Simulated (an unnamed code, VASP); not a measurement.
# C: VASP beside the unnamed code

```
C
1.0
     0.00000    1.76580    1.76580
     1.76580    0.00000    1.76580
     1.76580    1.76580    0.00000
C
2
Direct
  0.00000 0.00000 0.00000
  0.25000 0.25000 0.25000
```

Alike in both runs: functional LDA; k mesh 10 × 10 × 10; occupations gaussian, width 0.1 eV; no spin polarisation.

The unnamed code relaxed the structure, and its values are those at the end. VASP's run is a single point on that final structure, the one shown.

|  | VASP | unnamed code |
| --- | --- | --- |
| version | VASP 6.6.1 | unnamed code |
| potentials or method | VASP PAW LDA potentials, release 64 (C), cutoff 600 eV | scalar-relativistic, plane waves, PAW |
| valence electrons in the cell | 8 | 8 |

VASP gave:

| Property | Result |
| --- | --- |
| gap on the k mesh at the Fermi level (eV) | 4.20 |
| least direct gap on the mesh (eV) | 5.63 |
| pressure (GPa) | 0.9 |

**Question.** What did the unnamed code give for the same quantities?

**Answer.** gap on the k mesh at the Fermi level (eV): 4.21; least direct gap on the mesh (eV): 5.62; pressure (GPa): -0.1.

LDA's correlation is that of Perdew and Zunger in VASP and of Perdew and Wang (1992) in the unnamed code.

Cost of the runs:

- unnamed code: 0.66 s of wall time on 4 threads of an Arm Neoverse V2, started by `dft run input.yaml --threads 4 --pin off --max-ram 12288MiB --backend cpu --events-out ev --progress --plain --runs-dir out`.

Each time is that of a single run on a shared host, so it is rough. The unnamed code's time covers its whole relaxation, of 4 steps. The unnamed code was a development build. These times show the scale of the cost.
